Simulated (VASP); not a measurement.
# SiNi (P2_13) in VASP: a series of runs

The runs below take SiNi through single point, with r2SCAN.

Everything below comes from runs of VASP 6.6.1. Logs are shortened: lines on timing, memory, paths and dates and some standing lists are left out, and cuts for length are marked.

**1. The cell of the first run**

Symmetry: P2_13, No. 198, cubic system. Conventional cell: a = 4.504 Å, b = 4.504 Å, c = 4.504 Å, α = 90.00°, β = 90.00°, γ = 90.00°. Within 3.1 Å of Si (site symmetry 3) lie 7 Ni at 2.36 to 2.44 Å and 6 Si at 2.78 Å. Within 3.1 Å of Ni (site symmetry 3) lie 7 Si at 2.36 to 2.44 Å and 6 Ni at 2.78 Å.

**2. Single point, r2SCAN, collinear spin, ferromagnetic start**

File POSCAR:

```
SiNi
1.0
    4.5036940000      0.0000000000      0.0000000000
    0.0000000000      4.5036940000      0.0000000000
    0.0000000000      0.0000000000      4.5036940000
Si Ni
4 4
Direct
    0.6531700000      0.1531700000      0.3468300000
    0.1531700000      0.3468300000      0.6531700000
    0.3468300000      0.6531700000      0.1531700000
    0.8468300000      0.8468300000      0.8468300000
    0.3504960000      0.8504960000      0.6495040000
    0.8504960000      0.6495040000      0.3504960000
    0.6495040000      0.3504960000      0.8504960000
    0.1495040000      0.1495040000      0.1495040000
```

File INCAR.step1:

```
PREC = Accurate
ENCUT = 660
ISMEAR = 0
SIGMA = 0.1
LREAL = F
LASPH = T
NELM = 200
ISPIN = 2
MAGMOM = 0 0 0 0 1 1 1 1
LMAXMIX = 4
NBANDS = 42
GGA = PE
ALGO = Normal
EDIFF = 1E-5
LWAVE = T
LCHARG = F
GGA_COMPAT = F
```

File INCAR.step2:

```
PREC = Accurate
ENCUT = 660
EDIFF = 1E-6
ISMEAR = 0
SIGMA = 0.1
LREAL = F
LASPH = T
NELM = 200
ALGO = Normal
ISIF = 2
LWAVE = F
LCHARG = F
ISPIN = 2
MAGMOM = 0 0 0 0 1 1 1 1
LORBIT = 11
LMAXMIX = 4
METAGGA = R2SCAN
LMIXTAU = T
NBANDS = 42
ISTART = 1
GGA_COMPAT = F
```

File KPOINTS:

```
regular mesh
0
Gamma
  4 4 4
```

Potentials or basis: VASP PAW PBE potentials, release 64 (Si, Ni).

On the command line:

```console
$ cat potpaw_PBE.64/Si/POTCAR potpaw_PBE.64/Ni/POTCAR > POTCAR
$ cp INCAR.step1 INCAR
$ mpirun -np 1 vasp_std > vasp.out
$ cp INCAR.step2 INCAR
$ mpirun -np 1 vasp_std > vasp.out
```

OUTCAR:

```text
PREC = Accurate
   ENCUT = 660
   EDIFF = 1E-6
   ISMEAR = 0
   LREAL = F
   LASPH = T
   NELM = 200
   ISIF = 2
   ISPIN = 2
   LORBIT = 11
   METAGGA = R2SCAN
   ISTART = 1

 ion  position               nearest neighbor table
   1  0.653  0.153  0.347-   5 2.36   6 2.41   7 2.41   8 2.41   7 2.44   6 2.44   8 2.44   2 2.78
                             4 2.78   3 2.78   3 2.78   2 2.78   4 2.78
   2  0.153  0.347  0.653-   6 2.36   5 2.41   7 2.41   8 2.41   5 2.44   8 2.44   7 2.44   1 2.78
                             3 2.78   3 2.78   4 2.78   1 2.78   4 2.78
   3  0.347  0.653  0.153-   7 2.36   6 2.41   5 2.41   8 2.41   6 2.44   5 2.44   8 2.44   1 2.78
                             2 2.78   2 2.78   1 2.78   4 2.78   4 2.78
   4  0.847  0.847  0.847-   8 2.36   6 2.41   7 2.41   5 2.41   7 2.44   6 2.44   5 2.44   2 2.78
                             3 2.78   1 2.78   1 2.78   2 2.78   3 2.78
   5  0.350  0.850  0.650-   1 2.36   2 2.41   3 2.41   4 2.41   3 2.44   2 2.44   4 2.44   8 2.78
                             6 2.78   8 2.78   6 2.78   7 2.78   7 2.78
   6  0.850  0.650  0.350-   2 2.36   1 2.41   3 2.41   4 2.41   1 2.44   4 2.44   3 2.44   5 2.78
                             7 2.78   7 2.78   5 2.78   8 2.78   8 2.78
   7  0.650  0.350  0.850-   3 2.36   2 2.41   1 2.41   4 2.41   2 2.44   1 2.44   4 2.44   6 2.78
                             6 2.78   8 2.78   8 2.78   5 2.78   5 2.78
   8  0.150  0.150  0.150-   4 2.36   2 2.41   3 2.41   1 2.41   3 2.44   2 2.44   1 2.44   5 2.78
                             7 2.78   5 2.78   7 2.78   6 2.78   6 2.78

  LATTYP: Found a simple cubic cell.
 ALAT       =     4.5036940000

  Lattice vectors:

 A1 = (   4.5036940000,   0.0000000000,   0.0000000000)
 A2 = (   0.0000000000,   4.5036940000,   0.0000000000)
 A3 = (   0.0000000000,   0.0000000000,   4.5036940000)

Analysis of symmetry for initial positions (statically):
=====================================================================
 Subroutine PRICEL returns:
 Original cell was already a primitive cell.

 Routine SETGRP: Setting up the symmetry group for a
 simple cubic supercell.

 Subroutine GETGRP returns: Found 12 space group operations
 (whereof  3 operations were pure point group operations)
 out of a pool of 48 trial point group operations.

The static configuration has the point symmetry C_3 .
 The point group associated with its full space group is T   .

Analysis of symmetry for dynamics (positions and initial velocities):
=====================================================================
 Subroutine PRICEL returns:
 Original cell was already a primitive cell.

 Routine SETGRP: Setting up the symmetry group for a
 simple cubic supercell.

 Subroutine GETGRP returns: Found 12 space group operations
 (whereof  3 operations were pure point group operations)
 out of a pool of 48 trial point group operations.

The dynamic configuration has the point symmetry C_3 .
 The point group associated with its full space group is T   .

Analysis of structural, dynamic, and magnetic symmetry:
=====================================================================
 Subroutine PRICEL returns:
 Original cell was already a primitive cell.

 Routine SETGRP: Setting up the symmetry group for a
 simple cubic supercell.

 Subroutine GETGRP returns: Found 12 space group operations
 (whereof  3 operations were pure point group operations)
 out of a pool of 48 trial point group operations.

The overall configuration has the point symmetry C_3 .
 The point group associated with its full space group is T   .

 Subroutine INISYM returns: Found 12 space group operations
 (whereof  3 operations are pure point group operations),
 and found     1 'primitive' translations

----------------------------------------------------------------------------------------

                                     Primitive cell

  volume of cell :      91.3496

  direct lattice vectors                    reciprocal lattice vectors
     4.503694000  0.000000000  0.000000000     0.222039952  0.000000000  0.000000000
     0.000000000  4.503694000  0.000000000     0.000000000  0.222039952  0.000000000
     0.000000000  0.000000000  4.503694000     0.000000000  0.000000000  0.222039952

  length of vectors
     4.503694000  4.503694000  4.503694000     0.222039952  0.222039952  0.222039952

  position of ions in fractional coordinates (direct lattice)
     0.653170000  0.153170000  0.346830000
     0.153170000  0.346830000  0.653170000
     0.346830000  0.653170000  0.153170000
     0.846830000  0.846830000  0.846830000
     0.350496000  0.850496000  0.649504000
     0.850496000  0.649504000  0.350496000
     0.649504000  0.350496000  0.850496000
     0.149504000  0.149504000  0.149504000

  ion indices of the primitive-cell ions
   primitive index   ion index
                 1           1
                 2           2
                 3           3
                 4           4
                 5           5
                 6           6
                 7           7
                 8           8

----------------------------------------------------------------------------------------

 KPOINTS: regular mesh

Automatic generation of k-mesh.
 Grid dimensions read from file:
 generate k-points for:    4    4    4

 Generating k-lattice:

  Cartesian coordinates                     Fractional coordinates (reciprocal lattice)
     0.055509988  0.000000000  0.000000000     0.250000000  0.000000000  0.000000000
     0.000000000  0.055509988  0.000000000     0.000000000  0.250000000  0.000000000
     0.000000000  0.000000000  0.055509988     0.000000000  0.000000000  0.250000000

  Length of vectors
     0.055509988  0.055509988  0.055509988

  Shift w.r.t. Gamma in fractional coordinates (k-lattice)
     0.000000000  0.000000000  0.000000000

 Subroutine IBZKPT returns following result:
 ===========================================

 Found     11 irreducible k-points:

 Following reciprocal coordinates:
            Coordinates               Weight
  0.000000  0.000000  0.000000      1.000000
  0.250000  0.000000  0.000000      6.000000
  0.500000  0.000000  0.000000      3.000000
  0.250000  0.250000  0.000000     12.000000
  0.500000  0.250000  0.000000      6.000000
 -0.250000  0.500000  0.000000      6.000000
  0.500000  0.500000  0.000000      3.000000
  0.250000  0.250000  0.250000      8.000000
  0.500000  0.250000  0.250000     12.000000
  0.500000  0.500000  0.250000      6.000000
  0.500000  0.500000  0.500000      1.000000
   k-points           NKPTS =     11   k-points in BZ     NKDIM =     11   number of bands    NBANDS=     42
   number of dos      NEDOS =    301   number of ions     NIONS =      8
   total plane-waves  NPLWV =  64000
   dimension x,y,z NGX =    40 NGY =   40 NGZ =   40
   dimension x,y,z NGXF=    80 NGYF=   80 NGZF=   80
   ions per type =               4   4
   NGX,Y,Z   is equivalent  to a cutoff of  14.77, 14.77, 14.77 a.u.
   NGXF,Y,Z  is equivalent  to a cutoff of  29.53, 29.53, 29.53 a.u.
 SYSTEM =  unknown system
   PREC   = accura    normal or accurate (medium, high low for compatibility)
   ISTART =      1    job   : 0-new  1-cont  2-samecut
   ICHARG =      0    charge: 1-file 2-atom 10-const
   ISPIN  =      2    spin polarized calculation?
   LNONCOLLINEAR =      F non collinear calculations
   LSORBIT =      F    spin-orbit coupling
   LASPH  =      T    aspherical Exc in radial PAW
   ENCUT  =  660.0 eV  48.51 Ry    6.96 a.u.   9.43  9.43  9.43*2*pi/ulx,y,z
   NELM   =    200;   NELMIN=  2; NELMDL=  0     # of ELM steps
   EDIFF  = 0.1E-05   stopping-criterion for ELM
   LREAL  =      F    real-space projection
   EDIFFG = 0.1E-04   stopping-criterion for IOM
   NSW    =      0    number of steps for IOM
   IBRION =     -1    ionic relax: 0-MD 1-quasi-New 2-CG
   NFREE  =      0    steps in history (QN), initial steepest desc. (CG)
   ISIF   =      2    stress and relaxation
   ISYM   =      2    0-nonsym 1-usesym 2-fastsym
   POTIM  = 0.5000    time-step for ionic-motion
   TEBEG  =    0.0;   TEEND  =   0.0 temperature during run
   PSTRESS=    0.0 pullay stress
   NELECT =      56.0000    total number of electrons
   NUPDOWN=      -1.0000    fix difference up-down
   EMIN   =  10.00;   EMAX   =-10.00  energy-range for DOS
   EFERMI =   0.00;   METHOD = LEGACY
   ISMEAR =     0;   SIGMA  =   0.10  broadening in eV -4-tet -1-fermi 0-gaus
   EFERMI_NEDOS =   21; number of points for ismear=-14 and -15
   IALGO  =     38    algorithm
   IMIX   =      4    mixing-type and parameters
     AMIX     =   0.40;   BMIX     =  1.00
     AMIX_MAG =   1.60;   BMIX_MAG =  1.00
  volume/ion in A,a.u.               =      11.42        77.06
  Fermi-wavevector in a.u.,A,eV,Ry     =   1.390706  2.628053 26.314523  1.934063
  Thomas-Fermi vector in A             =   2.514615
   LORBIT       =     11    0 simple, 1 ext, 2 COOP (PROOUT), +10 PAW based schemes
   METAGGA = R2SCAN    functional components
   LHFCALC =     F    Hartree Fock is set to
   AEXX    =    0.0000 exact exchange contribution
   IVDW    =     0    specifies the selected vdW correction
   LEPSILON=     F    determine dielectric tensor
   LRPA    =     F    only Hartree local field effects (RPA)
 spin polarized calculation
 Gauss-broadening in eV      SIGMA  =   0.10
  energy-cutoff  :      660.00
  volume of cell :       91.35
 maximum number of plane-waves:      3575
 NGX is ok and might be reduce to    40

 number of electron      56.0000015 magnetization      -0.0000000

 number of electron      56.0000015 magnetization       0.0000000

 Free energy of the ion-electron system (eV)
  ---------------------------------------------------
  ext. energy  EPLUGINS =         0.00000000
  ---------------------------------------------------
  free energy    TOTEN  =       -85.78581039 eV

  energy without entropy =      -85.76296874  energy(sigma->0) =      -85.77438957

 E-fermi :  11.9350     XC(G=0): -13.5527

 val. band max:       11.9324596452   @ k =   0.2500   0.0000   0.0000
 cond. band min:      11.9476603909   @ k =   0.2500   0.0000   0.0000
 fundamental gap:      0.0152007457
 Fermi energy:        11.9349731434

 spin component 1

 k-point     1 :       0.0000    0.0000    0.0000
  band No.  band energies     occupation
      1      -3.0854      1.00000
      2       2.6327      1.00000
      3       2.6327      1.00000
      4       2.6327      1.00000
      5       5.2519      1.00000
      6       5.2519      1.00000
[... 462 lines left out ...]
     39      18.7179      0.00000
     40      18.7179      0.00000
 Fermi energy:        11.9349731434

 spin component 2

 k-point     1 :       0.0000    0.0000    0.0000
  band No.  band energies     occupation
      1      -3.0854      1.00000
      2       2.6327      1.00000
      3       2.6327      1.00000
      4       2.6327      1.00000
      5       5.2519      1.00000
      6       5.2519      1.00000
[... 462 lines left out ...]
     39      18.7179      0.00000
     40      18.7179      0.00000
 [bands above 40 left out]

------------------------ aborting loop because EDIFF is reached ----------------------------------------

  FORCE on cell =-STRESS in cart. coord.  units (eV):
  Direction    XX          YY          ZZ          XY          YZ          ZX
  --------------------------------------------------------------------------------------
  -------------------------------------------------------------------------------------
  Total       -2.8781954     -2.8781954     -2.8781954      0.0000000      0.0000000      0.0000000
  in kB      -50.4805684    -50.4805684    -50.4805684      0.0000000      0.0000000      0.0000000
  external PRESSURE =     -50.4805684 kB  Pullay stress =       0.0000000 kB

 VOLUME and BASIS-vectors are now :
 -----------------------------------------------------------------------------
  energy-cutoff  :      660.00
  volume of cell :       91.35
      direct lattice vectors                 reciprocal lattice vectors
     4.503694000  0.000000000  0.000000000     0.222039952  0.000000000  0.000000000
     0.000000000  4.503694000  0.000000000     0.000000000  0.222039952  0.000000000
     0.000000000  0.000000000  4.503694000     0.000000000  0.000000000  0.222039952

 POSITION                                       TOTAL-FORCE (eV/Angst)
 -----------------------------------------------------------------------------------
      2.94168      0.68983      1.56202         0.003413      0.003413     -0.003413
      0.68983      1.56202      2.94168         0.003413     -0.003413      0.003413
      1.56202      2.94168      0.68983        -0.003413      0.003413      0.003413
      3.81386      3.81386      3.81386        -0.003413     -0.003413     -0.003413
      1.57853      3.83037      2.92517         0.024843      0.024843     -0.024843
      3.83037      2.92517      1.57853         0.024843     -0.024843      0.024843
      2.92517      1.57853      3.83037        -0.024843      0.024843      0.024843
      0.67332      0.67332      0.67332        -0.024843     -0.024843     -0.024843
 -----------------------------------------------------------------------------------
    total drift:                                0.000000     -0.000000      0.000000

  FREE ENERGIE OF THE ION-ELECTRON SYSTEM (eV)
  ---------------------------------------------------
  free  energy   TOTEN  =       -85.7858103930 eV

  energy  without entropy=      -85.7629687429  energy(sigma->0) =      -85.77438957

 total charge

# of ion       s       p       d       tot
------------------------------------------
    1        0.721   0.857   0.000   1.578
    2        0.721   0.857   0.000   1.578
    3        0.721   0.857   0.000   1.578
    4        0.721   0.857   0.000   1.578
    5        0.464   0.627   8.507   9.598
    6        0.464   0.627   8.507   9.598
    7        0.464   0.627   8.507   9.598
    8        0.464   0.627   8.507   9.598
--------------------------------------------------
tot          4.742   5.937  34.026  44.706

 magnetization (x)

# of ion       s       p       d       tot
------------------------------------------
    1       -0.000  -0.000   0.000  -0.000
    2       -0.000  -0.000   0.000  -0.000
    3       -0.000  -0.000   0.000  -0.000
    4       -0.000  -0.000   0.000  -0.000
    5        0.000   0.000  -0.000   0.000
    6        0.000   0.000  -0.000   0.000
    7        0.000   0.000  -0.000   0.000
    8        0.000   0.000  -0.000   0.000
--------------------------------------------------
tot         -0.000  -0.000  -0.000  -0.000
```

Run time: 15 min. Hardware: 1 thread of Oxide Virtual Turin-like, shared host; peak memory 0.32 GiB.

What came out:

```
Free energy                                           : -85.7858 eV
Pressure                                              : -5.0 GPa
Largest force                                         : 0.043 eV/Å
Band gap on the k mesh                                : zero (filled and empty bands overlap)
Net moment                                            : 0.00 μB per cell
Valence electrons inside the program's atomic spheres : Si 1.58; Ni 9.60
```

Forces in eV/Å, atoms in the order of the input:
```
Si   0.003  0.003 -0.003
Si   0.003 -0.003  0.003
Si  -0.003  0.003  0.003
Si  -0.003 -0.003 -0.003
Ni   0.025  0.025 -0.025
Ni   0.025 -0.025  0.025
Ni  -0.025  0.025  0.025
Ni  -0.025 -0.025 -0.025
```

Caveat: the cell stands under tension; the moments typed at the start vanished in this run; the PAW data sets were made with another functional, which shifts forces and pressure a little.

**3. Single point, r2SCAN**

This run uses another cell than the first one, of 11.14 Å³/atom.

File POSCAR:

```
SiNi
1.0
    4.4671373584      0.0000000000      0.0000000000
    0.0000000000      4.4671373584      0.0000000000
    0.0000000000      0.0000000000      4.4671373584
Si Ni
4 4
Direct
    0.6530561618      0.1530561618      0.3469438382
    0.1530561618      0.3469438382      0.6530561618
    0.3469438382      0.6530561618      0.1530561618
    0.8469438382      0.8469438382      0.8469438382
    0.3512215782      0.8512215782      0.6487784218
    0.8512215782      0.6487784218      0.3512215782
    0.6487784218      0.3512215782      0.8512215782
    0.1487784218      0.1487784218      0.1487784218
```

File INCAR.step1:

```
  PREC = Accurate
  ENCUT = 660
  ISMEAR = 0
  SIGMA = 0.1
  LREAL = False
  LASPH = True
  NELM = 120
  NBANDS = 38
  GGA = PE
  ALGO = Normal
  EDIFF = 1E-5
  LWAVE = True
  LCHARG = False
  GGA_COMPAT = False
```

File INCAR.step2:

```
  PREC = Accurate
  ENCUT = 660
  EDIFF = 1E-6
  ISMEAR = 0
  SIGMA = 0.1
  LREAL = False
  LASPH = True
  NELM = 120
  ALGO = Normal
  ISIF = 2
  LWAVE = False
  LCHARG = False
  METAGGA = R2SCAN
  LMIXTAU = True
  NBANDS = 38
  ISTART = 1
  GGA_COMPAT = False
```

File KPOINTS:

```
regular mesh
0
Gamma
  8 8 8
```

Potentials or basis: VASP PAW PBE potentials, release 64 (Si, Ni).

On the command line:

```console
$ cat potpaw_PBE.64/Si/POTCAR potpaw_PBE.64/Ni/POTCAR > POTCAR
$ cp INCAR.step1 INCAR
$ mpirun -np 1 vasp_std > vasp.out
$ cp INCAR.step2 INCAR
$ mpirun -np 1 vasp_std > vasp.out
```

Run time: 20 min. Hardware: 1 thread of Oxide Virtual Turin-like, shared host; peak memory 0.32 GiB.

The run converged. Its results:

```yaml
Free_energy: -85.8692 eV
Pressure: -0.3 GPa
Largest_force: 0.005 eV/Å
Band_gap_on_the_k_mesh: zero (bands 28 and 29 overlap by 1.34 eV)
```

Forces on the atoms (eV/Å):
```
Si   0.001  0.001 -0.001
Si   0.001 -0.001  0.001
Si  -0.001  0.001  0.001
Si  -0.001 -0.001 -0.001
Ni   0.003  0.003 -0.003
Ni   0.003 -0.003  0.003
Ni  -0.003  0.003  0.003
Ni  -0.003 -0.003 -0.003
```

Levels at points of the mesh, in eV from the Fermi level:
```csv
k point,band 25,band 26,band 27,band 28,band 29,band 30,band 31,band 32
"(0.00, 0.00, 0.00)",-1.76,-1.76,-1.76,1.16,1.16,1.16,1.40,1.40
"(0.50, 0.00, 0.00)",-2.16,-2.16,-0.71,-0.71,-0.18,-0.18,2.95,2.95
"(0.50, 0.50, 0.00)",-1.69,-1.69,-1.08,-1.08,0.42,0.42,0.94,0.94
"(0.50, 0.50, 0.50)",-1.95,-1.95,-1.95,-1.95,4.66,4.66,4.66,4.66
```

Caveat: the PAW data sets were made with another functional, which shifts forces and pressure a little. Spin polarisation is off, so any magnetic state and its effect on volume and gap are missing.

(Part 1 of 2 ends here.)

The gap in the log of VASP goes by the Fermi energy; the results here count the filled bands.